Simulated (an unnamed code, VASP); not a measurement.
**Pd: VASP beside the unnamed code**

```
Pd
1.0
     4.88119    0.00000    0.00000
     0.00000    4.88119    0.00000
     0.00000    0.00000    4.88119
Pd
8
Cartesian
  0.0000 0.0000 4.8812
  2.4406 2.4406 2.4406
  1.2203 4.8812 2.4406
  3.6609 0.0000 2.4406
  2.4406 1.2203 0.0000
  2.4406 3.6609 0.0000
  4.8812 2.4406 1.2203
  0.0000 2.4406 3.6609
```

Alike in both runs: functional LDA; k mesh 5 × 5 × 5; occupations fermi-dirac, width 0.05 eV; collinear spin.

The unnamed code relaxed the structure, and its values are those at the end. VASP's run is a single point on that final structure, the one shown.

|  | VASP | unnamed code |
| --- | --- | --- |
| version | VASP 6.6.1 | unnamed code |
| potentials or method | VASP PAW LDA potentials, release 64 (Pd), cutoff 520 eV | plane waves (420 eV) with PAW, scalar-relativistic |
| valence electrons in the cell | 80 | 144 |

|  | VASP | unnamed code | unnamed code less VASP |
| --- | --- | --- | --- |
| pressure (GPa) | 0.1 | 0.0 | -0.12 |
| net moment per atom (μB) | 0.00 | 0.00 | 0.000 |

LDA's correlation is that of Perdew and Zunger in VASP and of Perdew and Wang (1992) in the unnamed code. VASP's potentials hold 80 valence electrons a cell and the unnamed code's 144, so a difference there can come from the potentials and not from the codes. The unnamed code's warnings: seeded moment not kept.
